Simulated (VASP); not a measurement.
# Si20H11Cl2 in VASP: a series of runs, part 2 of 2

VASP 6.6.1.

### 3 Single point, PBE, collinear spin, zero start

Contents of INCAR:

```
PREC = Accurate
ENCUT = 400
EDIFF = 1E-6
ISMEAR = 0
SIGMA = 0.02
LREAL = Auto
LASPH = True
NELM = 200
ALGO = Normal
ISIF = 2
LWAVE = False
LCHARG = True
ISPIN = 2
MAGMOM = 0 0 0 0 0 0 0 0 0 0 0 0 0 0 0 0 0 0 0 0 0 0 0 0 0 0 0 0 0 0 0 0 0
LORBIT = 11
GGA = PE
LELF = True
LVHAR = True
NBANDS = 78
GGA_COMPAT = False
NELMDL = -8
```

Contents of KPOINTS:

```
regular mesh
0
Gamma
  2 2 1
```

Contents of POSCAR:

```
Si20H11Cl2
1.0
    7.6791800000      0.0000000000      0.0000000000
    0.0000000000      7.6791800000      0.0000000000
    0.0000000000      0.0000000000     20.5543620000
H Si Cl
11 20 2
Direct
    0.4093920184      0.0000000000      0.0486514736
    0.0906079816      0.0000000000      0.0486514736
    0.9093920184      0.0000000000      0.0486514736
    0.5906079816      0.0000000000      0.0486514736
    0.4093920184      0.5000000000      0.0486514736
    0.0906079816      0.5000000000      0.0486514736
    0.9093920184      0.5000000000      0.0486514736
    0.5906079816      0.5000000000      0.0486514736
    0.7531406999      0.0817222672      0.4212996735
    0.2533512693      0.4735314187      0.4199720721
    0.7466976943      0.3814172867      0.4162067400
    0.2500000000      0.0000000000      0.0907593240
    0.7500000000      0.0000000000      0.0907593240
    0.2500000000      0.5000000000      0.0907593240
    0.7500000000      0.5000000000      0.0907593240
    0.2533030870      0.2499973956      0.1545685534
    0.7523518136      0.2495569839      0.1541163866
    0.2501076938      0.7501113400      0.1582494266
    0.7508151912      0.7495918835      0.1598604228
    0.0022156011      0.2469826205      0.2184434136
    0.5045542623      0.2490176034      0.2193921660
    0.0034614373      0.7471858975      0.2280677941
    0.4980729713      0.7488644621      0.2275736411
    0.0049895952      0.0095485455      0.2901508205
    0.5007884956      0.0097464833      0.2905098684
    0.0061195336      0.4838719759      0.2897535326
    0.4987498665      0.4883008342      0.2902415555
    0.2529262239      0.0935592081      0.3500861277
    0.7535598853      0.0706821562      0.3488125294
    0.2527088830      0.4071283653      0.3513865816
    0.7530780630      0.4717372167      0.3520395330
    0.2533304337      0.9967060285      0.4452286089
    0.7783637055      0.7367451994      0.3935426456
```

Potentials or basis: VASP PAW PBE potentials, release 64 (H, Si, Cl).

Command:

```console
> cat potpaw_PBE.64/H/POTCAR potpaw_PBE.64/Si/POTCAR potpaw_PBE.64/Cl/POTCAR > POTCAR
> mpirun -np 1 vasp_std > vasp.out
```

OUTCAR:

```text
PREC = Accurate
   ENCUT = 400
   EDIFF = 1E-6
   ISMEAR = 0
   LREAL = Auto
   LASPH = True
   NELM = 200
   ISIF = 2
   ISPIN = 2
   LORBIT = 11
   GGA = PE
   NELMDL = -8

 ion  position               nearest neighbor table
   1  0.409  0.000  0.049-  12 1.50
   2  0.091  0.000  0.049-  12 1.50
   3  0.909  0.000  0.049-  13 1.50
   4  0.591  0.000  0.049-  13 1.50
   5  0.409  0.500  0.049-  14 1.50
   6  0.091  0.500  0.049-  14 1.50
   7  0.909  0.500  0.049-  15 1.50
   8  0.591  0.500  0.049-  15 1.50
   9  0.753  0.082  0.421-  29 1.49
  10  0.253  0.474  0.420-  30 1.50
  11  0.747  0.381  0.416-  31 1.49
  12  0.250  0.000  0.091-   1 1.50   2 1.50  16 2.33  18 2.37
  13  0.750  0.000  0.091-   3 1.50   4 1.50  17 2.32  19 2.39
  14  0.250  0.500  0.091-   5 1.50   6 1.50  16 2.33  18 2.37
  15  0.750  0.500  0.091-   7 1.50   8 1.50  17 2.32  19 2.39
  16  0.253  0.250  0.155-  12 2.33  14 2.33  20 2.33  21 2.34
  17  0.752  0.250  0.154-  13 2.32  15 2.32  21 2.33  20 2.33
[... 9 lines left out ...]
  27  0.499  0.488  0.290-  31 2.33  21 2.35  30 2.35  23 2.38
  28  0.253  0.094  0.350-  32 2.09  25 2.35  24 2.36  30 2.41
  29  0.754  0.071  0.349-   9 1.49  24 2.32  25 2.33  33 2.73  31 3.08
  30  0.253  0.407  0.351-  10 1.50  27 2.35  26 2.35  28 2.41
  31  0.753  0.472  0.352-  11 1.49  33 2.22  26 2.33  27 2.33  29 3.08
  32  0.253  0.997  0.445-  28 2.09
  33  0.778  0.737  0.394-  31 2.22  29 2.73

  LATTYP: Found a simple tetragonal cell.
 ALAT       =     7.6791800000
 C/A-ratio  =     2.6766350053

  Lattice vectors:

 A1 = (   7.6791800000,   0.0000000000,   0.0000000000)
 A2 = (   0.0000000000,   7.6791800000,   0.0000000000)
 A3 = (   0.0000000000,   0.0000000000,  20.5543620000)

Analysis of symmetry for initial positions (statically):
=====================================================================
 Subroutine PRICEL returns:
 Original cell was already a primitive cell.
[... 239 lines left out ...]
      4     -11.2691      1.00000
      5     -10.5808      1.00000
      6     -10.5358      1.00000
[... 257 lines left out ...]
     63       2.4786      0.00000
     64       2.5704      0.00000
 Fermi energy:        -0.7933040752

 spin component 2

 k-point     1 :       0.0000    0.0000    0.0000
  band No.  band energies     occupation
      1     -16.7560      1.00000
      2     -16.6705      1.00000
      3     -12.3538      1.00000
      4     -11.2691      1.00000
      5     -10.5808      1.00000
      6     -10.5358      1.00000
[... 257 lines left out ...]
     63       2.4786      0.00000
     64       2.5704      0.00000
 [bands above 64 left out]

------------------------ aborting loop because EDIFF is reached ----------------------------------------

  FORCE on cell =-STRESS in cart. coord.  units (eV):
  Direction    XX          YY          ZZ          XY          YZ          ZX
  --------------------------------------------------------------------------------------
  -------------------------------------------------------------------------------------
  Total       16.6853779      3.6495555     -1.0137863     -0.2936785      0.4159369     -0.8207676
  in kB       22.0552982      4.8241062     -1.3400571     -0.3881942      0.5497995     -1.0849184
  external PRESSURE =       8.5131158 kB  Pullay stress =       0.0000000 kB

 VOLUME and BASIS-vectors are now :
 -----------------------------------------------------------------------------
  energy-cutoff  :      400.00
  volume of cell :     1212.09
      direct lattice vectors                 reciprocal lattice vectors
     7.679180000  0.000000000  0.000000000     0.130222237  0.000000000  0.000000000
     0.000000000  7.679180000  0.000000000     0.000000000  0.130222237  0.000000000
     0.000000000  0.000000000 20.554362000     0.000000000  0.000000000  0.048651474

 POSITION                                       TOTAL-FORCE (eV/Angst)
 -----------------------------------------------------------------------------------
      3.14379      0.00000      1.00000        -0.636066     -0.082319     -0.016100
      0.69580      0.00000      1.00000         0.624160     -0.040962      0.009552
      6.98338      0.00000      1.00000        -0.626745     -0.088390     -0.002200
      4.53539      0.00000      1.00000         0.618647     -0.083447      0.014372
      3.14379      3.83959      1.00000        -0.633611      0.072636     -0.012588
      0.69580      3.83959      1.00000         0.620215      0.044525      0.012957
[... 25 lines left out ...]
      1.94537      7.65388      9.15139        -0.002322      0.004958     -0.030888
      5.97720      5.65760      8.08902        -0.155034      0.099036      0.146575
 -----------------------------------------------------------------------------------
    total drift:                               -0.005279     -0.000935      0.007465

  FREE ENERGIE OF THE ION-ELECTRON SYSTEM (eV)
  ---------------------------------------------------
  free  energy   TOTEN  =      -147.6966801335 eV

  energy  without entropy=     -147.6966801335  energy(sigma->0) =     -147.69668013

 total charge

# of ion       s       p       d       tot
------------------------------------------
    1        0.570   0.018   0.000   0.587
    2        0.569   0.018   0.000   0.587
    3        0.569   0.018   0.000   0.587
    4        0.569   0.018   0.000   0.587
    5        0.569   0.018   0.000   0.587
    6        0.569   0.018   0.000   0.586
[... 25 lines left out ...]
   32        1.604   3.522   0.000   5.125
   33        1.614   3.492   0.000   5.106
--------------------------------------------------
tot         24.367  26.196   0.000  50.563

 magnetization (x)

# of ion       s       p       d       tot
------------------------------------------
    1        0.000  -0.000   0.000   0.000
    2        0.000   0.000   0.000   0.000
    3       -0.000   0.000   0.000  -0.000
    4       -0.000   0.000   0.000   0.000
    5       -0.000  -0.000   0.000  -0.000
    6       -0.000   0.000   0.000  -0.000
[... 25 lines left out ...]
   32       -0.000  -0.000   0.000  -0.000
   33       -0.000   0.000   0.000   0.000
--------------------------------------------------
tot          0.000  -0.000   0.000   0.000
```

OSZICAR:

```text
N       E                     dE             d eps       ncg     rms          rms(c)
DAV:   1     0.460711884663E+03    0.46071E+03   -0.30314E+04  1248   0.810E+02
DAV:   2    -0.881349868094E+02   -0.54885E+03   -0.52571E+03  1712   0.175E+02
DAV:   3    -0.150151722181E+03   -0.62017E+02   -0.61025E+02  1448   0.564E+01
[... 25 lines left out ...]
DAV:  29    -0.147696666198E+03   -0.29293E-04   -0.95595E-06  1418   0.793E-03    0.155E-03
DAV:  30    -0.147696670230E+03   -0.40312E-05   -0.13888E-06  1212   0.329E-03    0.248E-03
DAV:  31    -0.147696674930E+03   -0.47001E-05   -0.14097E-07  1022   0.109E-03    0.290E-03
DAV:  32    -0.147696678099E+03   -0.31695E-05   -0.88735E-08  1108   0.742E-04    0.914E-04
DAV:  33    -0.147696679661E+03   -0.15615E-05   -0.59622E-08  1062   0.637E-04    0.802E-04
DAV:  34    -0.147696680134E+03   -0.47282E-06   -0.12992E-08   976   0.340E-04
   1 F= -.14769668E+03 E0= -.14769668E+03  d E =-.164988E-24  mag=     0.0000
```

Wall time 47 min (1 thread of Intel Xeon 8259CL, shared host); peak memory 1.1 GiB.

Results:

```yaml
Free_energy: -147.6967 eV
Largest_force: 0.642 eV/Å
Net_moment: 0.00 μB per cell
Valence_electrons_inside_the_program's_atomic_spheres: H 0.59, 0.57 (each value once); Si 1.75, 1.74, 1.72, 1.73, 1.69, 1.67, 1.71, 1.70, 1.66, 1.62, 1.65 (each value once); Cl 5.12, 5.11
```

Forces in eV/Å, atoms in the order of the input:
```
H   -0.636 -0.082 -0.016
H    0.624 -0.041  0.010
H   -0.627 -0.088 -0.002
H    0.619 -0.083  0.014
H   -0.634  0.073 -0.013
H    0.620  0.045  0.013
H   -0.627  0.081 -0.004
H    0.619  0.067  0.015
H    0.005 -0.063 -0.011
H   -0.018  0.016 -0.011
H    0.023  0.043  0.026
Si   0.054 -0.155 -0.029
Si   0.026 -0.296  0.059
Si   0.054  0.166 -0.018
Si   0.033  0.251  0.076
Si   0.004 -0.004 -0.016
Si   0.001  0.002  0.005
Si   0.010  0.010  0.000
Si   0.007  0.000 -0.005
Si   0.010  0.014  0.004
Si  -0.019  0.011 -0.008
Si   0.003 -0.001  0.000
Si  -0.015 -0.006 -0.002
Si   0.024  0.014 -0.025
Si   0.003 -0.005 -0.012
Si  -0.016 -0.037 -0.037
Si   0.017 -0.008 -0.005
Si  -0.011 -0.017  0.029
Si  -0.010  0.030 -0.070
Si  -0.007  0.017 -0.003
Si   0.021 -0.055 -0.079
Cl  -0.002  0.005 -0.031
Cl  -0.155  0.099  0.147
```

Levels at points of the mesh, in eV from the Fermi level:
Spin up:
```tsv
k point	band 48	band 49	band 50	band 51	band 52	band 53	band 54	band 55	band 56	band 57
(0.00, 0.00, 0.00)	-1.17	-1.07	-0.97	-0.91	-0.67	-0.20	0.89	1.35	1.38	1.59
(0.50, 0.00, 0.00)	-1.66	-1.27	-1.21	-0.85	-0.81	-0.14	1.69	1.74	1.97	2.05
(0.00, 0.50, 0.00)	-1.76	-1.67	-1.44	-0.80	-0.54	0.53	1.29	1.53	1.85	1.92
(0.50, 0.50, 0.00)	-1.77	-1.68	-1.63	-1.44	-1.41	0.73	1.86	2.02	2.07	2.19
```
Spin down:
| k point | band 50 | band 51 | band 52 | band 53 | band 54 | band 55 |
| --- | --- | --- | --- | --- | --- | --- |
| (0.00, 0.00, 0.00) | -0.97 | -0.91 | -0.67 | -0.20 | 0.89 | 1.35 |
| (0.50, 0.00, 0.00) | -1.21 | -0.85 | -0.81 | -0.14 | 1.69 | 1.74 |
| (0.00, 0.50, 0.00) | -1.44 | -0.80 | -0.54 | 0.53 | 1.29 | 1.53 |
| (0.50, 0.50, 0.00) | -1.63 | -1.44 | -1.41 | 0.73 | 1.86 | 2.02 |

Caveat: the k points lie up to 0.41 Å⁻¹ apart; there is no dipole correction, which matters where the two faces differ; no moment was typed at the start, so none could form.
